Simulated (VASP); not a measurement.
**NaH: single point with LDA**

Crystal: NaH.

```
Na H
1.0
     3.12731    0.78183    0.78183
     0.78183    3.12731    0.78183
     0.78183    0.78183    3.12731
Na H
1 1
Direct
  0.00000 0.00000 0.00000
  0.50000 0.50000 0.50000
```

This cell differs from its parent crystal: ratio of the length along [111] to the lengths across it x 2.0, volume and fractional coordinates fixed.

```
Program             : VASP 6.6.1
Task                : single point
Functional          : LDA
Potentials or basis : VASP PAW LDA potentials, release 64 (Na_pv, H)
Cutoff              : 520 eV
k mesh              : 12 × 12 × 12
Occupations         : gaussian, width 0.05 eV
Spin                : no spin polarisation
```

```json
{"Pressure": "-0.1 GPa", "Band gap on the k mesh": "3.55 eV (least direct gap 4.50 eV)"}
```

Levels at points of the mesh, in eV from the valence-band top:
| k point | band 1 | band 2 | band 3 | band 4 | band 5 | band 6 | band 7 | band 8 |
| --- | --- | --- | --- | --- | --- | --- | --- | --- |
| (0.00, 0.00, 0.00) | -22.03 | -22.03 | -22.03 | -4.05 | 11.20 | 15.84 | 15.84 | 15.84 |
| (0.50, 0.00, 0.00) | -22.16 | -22.05 | -22.05 | -0.96 | 3.55 | 11.20 | 13.62 | 13.62 |
| (0.50, 0.50, 0.00) | -22.15 | -22.07 | -22.07 | -0.22 | 4.47 | 9.98 | 10.88 | 10.88 |

It took 20 s on 1 thread of Intel(R) Xeon(R) Platinum 8259CL CPU @ 2.50GHz (Skylake/Cascade Lake) (shared host), peak memory 0.14 GiB.

 A k mesh can miss the band edges.
